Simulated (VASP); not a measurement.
# Ge (Imma) in VASP: further runs

Runs on Ge. Level: LDA. Tasks: single point.

All numbers are computed with VASP 6.6.1; they aren't measurements. Logs are shortened: lines on timing, memory, paths and dates and some standing lists are left out, and cuts for length are marked.

**1. The cell of the first run**

The structure is orthorhombic, space group Imma (No. 74). The conventional cell has a = 3.975 Å, b = 3.975 Å, c = 5.621 Å, α = 90.00°, β = 90.00°, γ = 90.00°. Ge (site symmetry mm2) has 4 Ge at 2.42 to 2.45 Å within 3.2 Å.

**2. Single point, LDA (atoms displaced along a vibrational mode)**

INCAR reads:

```
SYSTEM = Ge
ALGO = Normal
EDIFF = 1E-6
ENCUT = 520
ISIF = 2
ISMEAR = 0
LASPH = .TRUE.
LCHARG = .FALSE.
LREAL = .FALSE.
LWAVE = .FALSE.
NBANDS = 21
NELM = 60
PREC = Accurate
SIGMA = 0.15
```

KPOINTS reads:

```
k-points
0
G
  14 14 14
  0 0 0
```

POSCAR reads:

```
Ge
1.0
    0.0000000000      2.8107124513      2.8107124513
    2.8107124513      0.0000000000      2.8107124513
    2.8107124513      2.8107124513      0.0000000000
Ge
2
Direct
    0.5029174098      0.4970825902      0.4970825902
    0.7470825902      0.7529174098      0.7529174098
```

Potentials or basis: VASP PAW LDA potentials, release 64 (Ge_d).

Command:

```bash
> cat potpaw_LDA.64/Ge_d/POTCAR > POTCAR
> mpirun -np 1 vasp_std > vasp.out
```

OUTCAR:

```text
SYSTEM = Ge
   EDIFF = 1E-6
   ENCUT = 520
   ISIF = 2
   ISMEAR = 0
   LASPH = .TRUE.
   LREAL = .FALSE.
   NELM = 60
   PREC = Accurate

 ion  position               nearest neighbor table
   1  0.503  0.497  0.497-   2 2.42   2 2.42   2 2.45   2 2.45
   2  0.747  0.753  0.753-   1 2.42   1 2.42   1 2.45   1 2.45

  LATTYP: Found a face centered cubic cell.
 ALAT       =     5.6214249026

  Lattice vectors:

 A1 = (   0.0000000000,   2.8107124513,   2.8107124513)
 A2 = (   2.8107124513,   0.0000000000,   2.8107124513)
 A3 = (   2.8107124513,   2.8107124513,   0.0000000000)

Analysis of symmetry for initial positions (statically):
=====================================================================
 Subroutine PRICEL returns:
 Original cell was already a primitive cell.

 Routine SETGRP: Setting up the symmetry group for a
 face centered cubic supercell.

 Subroutine GETGRP returns: Found  8 space group operations
 (whereof  4 operations were pure point group operations)
 out of a pool of 48 trial point group operations.

The static configuration has the point symmetry C_2v.
 The point group associated with its full space group is D_2h.

Analysis of symmetry for dynamics (positions and initial velocities):
=====================================================================
 Subroutine PRICEL returns:
 Original cell was already a primitive cell.

 Routine SETGRP: Setting up the symmetry group for a
 face centered cubic supercell.

 Subroutine GETGRP returns: Found  8 space group operations
 (whereof  4 operations were pure point group operations)
 out of a pool of 48 trial point group operations.

The dynamic configuration has the point symmetry C_2v.
 The point group associated with its full space group is D_2h.

 Subroutine INISYM returns: Found  8 space group operations
 (whereof  4 operations are pure point group operations),
 and found     1 'primitive' translations

----------------------------------------------------------------------------------------

                                     Primitive cell

  volume of cell :      44.4098

  direct lattice vectors                    reciprocal lattice vectors
     0.000000000  2.810712451  2.810712451    -0.177890840  0.177890840  0.177890840
     2.810712451  0.000000000  2.810712451     0.177890840 -0.177890840  0.177890840
     2.810712451  2.810712451  0.000000000     0.177890840  0.177890840 -0.177890840

  length of vectors
     3.974947669  3.974947669  3.974947669     0.308115974  0.308115974  0.308115974

[... 79 lines left out ...]
   NELM   =     60;   NELMIN=  2; NELMDL= -5     # of ELM steps
   EDIFF  = 0.1E-05   stopping-criterion for ELM
   LREAL  =      F    real-space projection
   EDIFFG = 0.1E-04   stopping-criterion for IOM
   NSW    =      0    number of steps for IOM
   IBRION =     -1    ionic relax: 0-MD 1-quasi-New 2-CG
   NFREE  =      0    steps in history (QN), initial steepest desc. (CG)
   ISIF   =      2    stress and relaxation
   ISYM   =      2    0-nonsym 1-usesym 2-fastsym
   POTIM  = 0.5000    time-step for ionic-motion
   TEBEG  =    0.0;   TEEND  =   0.0 temperature during run
   PSTRESS=    0.0 pullay stress
   NELECT =      28.0000    total number of electrons
   NUPDOWN=      -1.0000    fix difference up-down
   EMIN   =  10.00;   EMAX   =-10.00  energy-range for DOS
   EFERMI =   0.00;   METHOD = LEGACY
   ISMEAR =     0;   SIGMA  =   0.15  broadening in eV -4-tet -1-fermi 0-gaus
   EFERMI_NEDOS =   21; number of points for ismear=-14 and -15
   IALGO  =     38    algorithm
   IMIX   =      4    mixing-type and parameters
     AMIX     =   0.40;   BMIX     =  1.00
     AMIX_MAG =   1.60;   BMIX_MAG =  1.00
  volume/ion in A,a.u.               =      22.20       149.85
  Fermi-wavevector in a.u.,A,eV,Ry     =   1.403787  2.652772 26.811869  1.970617
  Thomas-Fermi vector in A             =   2.526414
   LORBIT       =      0    0 simple, 1 ext, 2 COOP (PROOUT), +10 PAW based schemes
   GGA     = CA    functional components
   LHFCALC =     F    Hartree Fock is set to
   AEXX    =    0.0000 exact exchange contribution
   IVDW    =     0    specifies the selected vdW correction
   LEPSILON=     F    determine dielectric tensor
   LRPA    =     F    only Hartree local field effects (RPA)
 non-spin polarized calculation
 Gauss-broadening in eV      SIGMA  =   0.15
  energy-cutoff  :      520.00
  volume of cell :       44.41
 maximum number of plane-waves:      1243
 NGX is ok and might be reduce to    30
   NGX = 15   NGY = 15   NGZ = 15

 number of electron      28.0000016 magnetization

 Free energy of the ion-electron system (eV)
  ---------------------------------------------------
  ext. energy  EPLUGINS =         0.00000000
  ---------------------------------------------------
  free energy    TOTEN  =       -10.38593349 eV

  energy without entropy =      -10.38527221  energy(sigma->0) =      -10.38560285

 E-fermi :   4.9829     XC(G=0): -10.3802

 val. band max:        4.9465681716   @ k =   0.0000   0.0000   0.0000
 cond. band min:       4.9894662462   @ k =   0.5000   0.0000   0.0000
 fundamental gap:      0.0428980746
 Fermi energy:         4.9829466726

 k-point     1 :       0.0000    0.0000    0.0000
  band No.  band energies     occupation
      1     -20.0636      2.00000
      2     -20.0567      2.00000
      3     -20.0479      2.00000
      4     -20.0180      2.00000
      5     -20.0175      2.00000
      6     -19.8003      2.00000
[... 565 lines left out ...]
     20      13.1654      0.00000
     21      13.9096      0.00000

 [... further k-points ...]

------------------------ aborting loop because EDIFF is reached ----------------------------------------

  FORCE on cell =-STRESS in cart. coord.  units (eV):
  Direction    XX          YY          ZZ          XY          YZ          ZX
  --------------------------------------------------------------------------------------
  -------------------------------------------------------------------------------------
  Total        0.0809711      0.0894541      0.0894541      0.0000000     -0.2898101      0.0000000
  in kB        2.9211990      3.2272440      3.2272440      0.0000000    -10.4555004      0.0000000
  external PRESSURE =       3.1252290 kB  Pullay stress =       0.0000000 kB

 VOLUME and BASIS-vectors are now :
 -----------------------------------------------------------------------------
  energy-cutoff  :      520.00
  volume of cell :       44.41
      direct lattice vectors                 reciprocal lattice vectors
     0.000000000  2.810712451  2.810712451    -0.177890840  0.177890840  0.177890840
     2.810712451  0.000000000  2.810712451     0.177890840 -0.177890840  0.177890840
     2.810712451  2.810712451  0.000000000     0.177890840  0.177890840 -0.177890840

 POSITION                                       TOTAL-FORCE (eV/Angst)
 -----------------------------------------------------------------------------------
      2.79431      2.81071      2.81071         0.371555      0.000000      0.000000
      4.23247      4.21607      4.21607        -0.371555     -0.000000     -0.000000
 -----------------------------------------------------------------------------------
    total drift:                                0.000000      0.000000      0.000000

  FREE ENERGIE OF THE ION-ELECTRON SYSTEM (eV)
  ---------------------------------------------------
  free  energy   TOTEN  =       -10.3859334938 eV

  energy  without entropy=      -10.3852722063  energy(sigma->0) =      -10.38560285
```

Wall time 7.8 min (1 thread of Intel Xeon 8259CL, shared host); peak memory 0.4 GiB.

Results:

```
Free energy            : -10.3859 eV
Pressure               : 0.3 GPa
Largest force          : 0.372 eV/Å
Band gap on the k mesh : 0.04 eV (least direct gap 0.12 eV)
```

Forces on the atoms (eV/Å):
```
Ge   0.372  0.000  0.000
Ge  -0.372  0.000  0.000
```

Caveat: the cell differs from its parent crystal (atoms displaced along a vibrational mode); semilocal functionals underestimate gaps, and a narrow one can read as zero.

**3. Single point, LDA (atoms displaced along a vibrational mode)**

INCAR reads:

```
SYSTEM = Ge
  PREC = Accurate
  ENCUT = 520
  EDIFF = 1E-6
  ISMEAR = 0
  SIGMA = 0.15
  LREAL = .FALSE.
  LASPH = .TRUE.
  NELM = 100
  ALGO = Normal
  ISIF = 2
  LWAVE = .FALSE.
  LCHARG = .FALSE.
  GGA = CA
  NBANDS = 21
```

KPOINTS reads:

```
regular mesh
0
G
  14 14 14
  0 0 0
```

POSCAR reads:

```
Ge
1.0
    0.0000000000      2.8107124513      2.8107124513
    2.8107124513      0.0000000000      2.8107124513
    2.8107124513      2.8107124513      0.0000000000
Ge
2
Direct
    0.5087522293      0.4912477707      0.4912477707
    0.7412477707      0.7587522293      0.7587522293
```

Potentials or basis: VASP PAW LDA potentials, release 64 (Ge_d).

Command:

```bash
> cat potpaw_LDA.64/Ge_d/POTCAR > POTCAR
> mpirun -np 1 vasp_std > vasp.out
```

OUTCAR:

```text
SYSTEM = Ge
   PREC = Accurate
   ENCUT = 520
   EDIFF = 1E-6
   ISMEAR = 0
   LREAL = .FALSE.
   LASPH = .TRUE.
   NELM = 100
   ISIF = 2
   GGA = CA

 ion  position               nearest neighbor table
   1  0.509  0.491  0.491-   2 2.38   2 2.38   2 2.49   2 2.49
   2  0.741  0.759  0.759-   1 2.38   1 2.38   1 2.49   1 2.49

  LATTYP: Found a face centered cubic cell.
 ALAT       =     5.6214249026

  Lattice vectors:

 A1 = (   0.0000000000,   2.8107124513,   2.8107124513)
 A2 = (   2.8107124513,   0.0000000000,   2.8107124513)
 A3 = (   2.8107124513,   2.8107124513,   0.0000000000)

Analysis of symmetry for initial positions (statically):
=====================================================================
 Subroutine PRICEL returns:
 Original cell was already a primitive cell.

 Routine SETGRP: Setting up the symmetry group for a
 face centered cubic supercell.

 Subroutine GETGRP returns: Found  8 space group operations
 (whereof  4 operations were pure point group operations)
 out of a pool of 48 trial point group operations.

The static configuration has the point symmetry C_2v.
 The point group associated with its full space group is D_2h.

Analysis of symmetry for dynamics (positions and initial velocities):
=====================================================================
 Subroutine PRICEL returns:
 Original cell was already a primitive cell.

 Routine SETGRP: Setting up the symmetry group for a
 face centered cubic supercell.

 Subroutine GETGRP returns: Found  8 space group operations
 (whereof  4 operations were pure point group operations)
 out of a pool of 48 trial point group operations.

The dynamic configuration has the point symmetry C_2v.
 The point group associated with its full space group is D_2h.

 Subroutine INISYM returns: Found  8 space group operations
 (whereof  4 operations are pure point group operations),
 and found     1 'primitive' translations

[... 111 lines left out ...]
   IALGO  =     38    algorithm
   IMIX   =      4    mixing-type and parameters
     AMIX     =   0.40;   BMIX     =  1.00
     AMIX_MAG =   1.60;   BMIX_MAG =  1.00
  volume/ion in A,a.u.               =      22.20       149.85
  Fermi-wavevector in a.u.,A,eV,Ry     =   1.403787  2.652772 26.811869  1.970617
  Thomas-Fermi vector in A             =   2.526414
   LORBIT       =      0    0 simple, 1 ext, 2 COOP (PROOUT), +10 PAW based schemes
   GGA     = CA    functional components
   LHFCALC =     F    Hartree Fock is set to
   AEXX    =    0.0000 exact exchange contribution
   IVDW    =     0    specifies the selected vdW correction
   LEPSILON=     F    determine dielectric tensor
   LRPA    =     F    only Hartree local field effects (RPA)
 non-spin polarized calculation
 Gauss-broadening in eV      SIGMA  =   0.15
  energy-cutoff  :      520.00
  volume of cell :       44.41
 maximum number of plane-waves:      1243
 NGX is ok and might be reduce to    30
   NGX = 15   NGY = 15   NGZ = 15

 number of electron      27.9999982 magnetization

 Free energy of the ion-electron system (eV)
  ---------------------------------------------------
  ext. energy  EPLUGINS =         0.00000000
  ---------------------------------------------------
  free energy    TOTEN  =       -10.33749431 eV

  energy without entropy =      -10.33677821  energy(sigma->0) =      -10.33713626

 E-fermi :   5.0569     XC(G=0): -10.3810

 val. band max:        5.0546386615   @ k =   0.3571   0.0000   0.0000
 cond. band min:       5.1795312923   @ k =   0.0000   0.5000   0.0000
 fundamental gap:      0.1248926308
 Fermi energy:         5.0568618398

 k-point     1 :       0.0000    0.0000    0.0000
  band No.  band energies     occupation
      1     -20.0885      2.00000
      2     -20.0732      2.00000
      3     -20.0420      2.00000
      4     -20.0312      2.00000
      5     -20.0270      2.00000
      6     -19.8191      2.00000
[... 565 lines left out ...]
     20      13.1329      0.00000
     21      13.8478      0.00000

 [... further k-points ...]

------------------------ aborting loop because EDIFF is reached ----------------------------------------

  FORCE on cell =-STRESS in cart. coord.  units (eV):
  Direction    XX          YY          ZZ          XY          YZ          ZX
  --------------------------------------------------------------------------------------
  -------------------------------------------------------------------------------------
  Total        0.0913799      0.2039176      0.2039176      0.0000000     -0.8788707      0.0000000
  in kB        3.2967197      7.3567503      7.3567503      0.0000000    -31.7070847      0.0000000
  external PRESSURE =       6.0034067 kB  Pullay stress =       0.0000000 kB

 VOLUME and BASIS-vectors are now :
 -----------------------------------------------------------------------------
  energy-cutoff  :      520.00
  volume of cell :       44.41
      direct lattice vectors                 reciprocal lattice vectors
     0.000000000  2.810712451  2.810712451    -0.177890840  0.177890840  0.177890840
     2.810712451  0.000000000  2.810712451     0.177890840 -0.177890840  0.177890840
     2.810712451  2.810712451  0.000000000     0.177890840  0.177890840 -0.177890840

 POSITION                                       TOTAL-FORCE (eV/Angst)
 -----------------------------------------------------------------------------------
      2.76151      2.81071      2.81071         1.102309      0.000000      0.000000
      4.26527      4.21607      4.21607        -1.102309      0.000000      0.000000
 -----------------------------------------------------------------------------------
    total drift:                               -0.000000      0.000000      0.000000

  FREE ENERGIE OF THE ION-ELECTRON SYSTEM (eV)
  ---------------------------------------------------
  free  energy   TOTEN  =       -10.3374943088 eV

  energy  without entropy=      -10.3367782089  energy(sigma->0) =      -10.33713626
```

Run time: 8.4 min. Hardware: 1 thread of Intel Xeon 8259CL, shared host; peak memory 0.4 GiB.

What came out:

```yaml
Free_energy: -10.3375 eV
Pressure: 0.6 GPa
Largest_force: 1.102 eV/Å
Band_gap_on_the_k_mesh: zero (bands 14 and 15 overlap by 0.35 eV)
```

Forces in eV/Å, atoms in the order of the input:
```
Ge   1.102  0.000  0.000
Ge  -1.102  0.000  0.000
```

Stress tensor (GPa, compression positive):
```
 0.33  0.00  0.00
 0.00  0.74 -3.17
 0.00 -3.17  0.74
```

Caveat: the cell differs from its parent crystal (atoms displaced along a vibrational mode); semilocal functionals underestimate gaps, and a narrow one can read as zero; forces of over 1 eV/Å act on the atoms, so gaps and moduli don't describe the material at rest.

[end of part 1 of 2]

The gap in the log of VASP goes by the Fermi energy; the results here count the filled bands.